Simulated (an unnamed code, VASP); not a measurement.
## Two plane-wave programs on KF

```xyz
2
Lattice="3.2590 0.0000 0.0000 0.0000 3.2590 0.0000 0.0000 0.0000 3.2590" Properties=species:S:1:pos:R:3 pbc="T T T"
K     0.0000    0.0000    0.0000
F     1.6295    1.6295    1.6295
```

Alike in both runs: task single point; functional PBEsol; k mesh 10 × 10 × 10; occupations gaussian, width 0.05 eV; no spin polarisation.

```csv
,VASP,unnamed code
version,VASP 6.6.1,unnamed code
potentials or method,"VASP PAW PBE potentials, release 64 (K_sv, F)","scalar-relativistic, plane waves, PAW"
plane-wave cutoff (eV),600,420
valence electrons in the cell,16,16
```

|  | VASP | unnamed code | unnamed code less VASP |
| --- | --- | --- | --- |
| gap on the k mesh at the Fermi level (eV) | 6.10 | 6.11 | +0.016 |
| pressure (GPa) | -2.5 | -2.5 | +0.02 |

VASP's potentials were made for PBE, not for PBEsol.

Time and hardware:

- unnamed code: 6.2 s of wall time on 1 thread of an Arm Neoverse V1, started by `dft run input.yaml --threads 1 --pin off --max-ram 2560MiB --backend cpu --events-out ev --progress --plain --runs-dir out`.

Each time is that of a single run on a host shared with other jobs, which can slow it. A run may also have computed things that aren't shown. The unnamed code was a development build. These times show the scale of the cost.
